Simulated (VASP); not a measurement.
# K: single point with PBEsol

Crystal: K.

```
CELL_PARAMETERS angstrom
9.94338 0.00000 0.00000
0.00000 9.94338 0.00000
0.00000 0.00000 4.26615
ATOMIC_POSITIONS crystal
K 0.00000 0.00000 0.00000
```

```
Program                : VASP 6.6.1
Task                   : single point
Functional             : PBEsol
Potentials or basis    : VASP PAW PBE potentials, release 64 (K_sv)
Cutoff                 : 500 eV
k mesh                 : 3 × 3 × 7
Occupations            : gaussian, width 0.1 eV
Spin                   : no spin polarisation
Dipole correction      : no
Further INCAR settings : ALGO = Normal; EDIFF = 1e-06; NBANDS = 10
```

```yaml
Pressure: 0.0 GPa
Band_gap_on_the_k_mesh: zero (an odd number of electrons rules out a gap without spin polarisation)
```

Levels at points of the mesh, in eV from the Fermi level:
| k point | band 1 | band 2 | band 3 | band 4 | band 5 | band 6 | band 7 | band 8 | band 9 |
| --- | --- | --- | --- | --- | --- | --- | --- | --- | --- |
| (0.00, 0.00, 0.00) | -32.61 | -16.16 | -16.16 | -16.07 | -0.77 | 1.27 | 1.27 | 1.78 | 2.01 |

Wall time 56 s on 1 thread of Intel Xeon 8481C, with other jobs on the host, peak memory 0.46 GiB.

Caveat: the PAW data sets were made with another functional, which shifts forces and pressure a little.
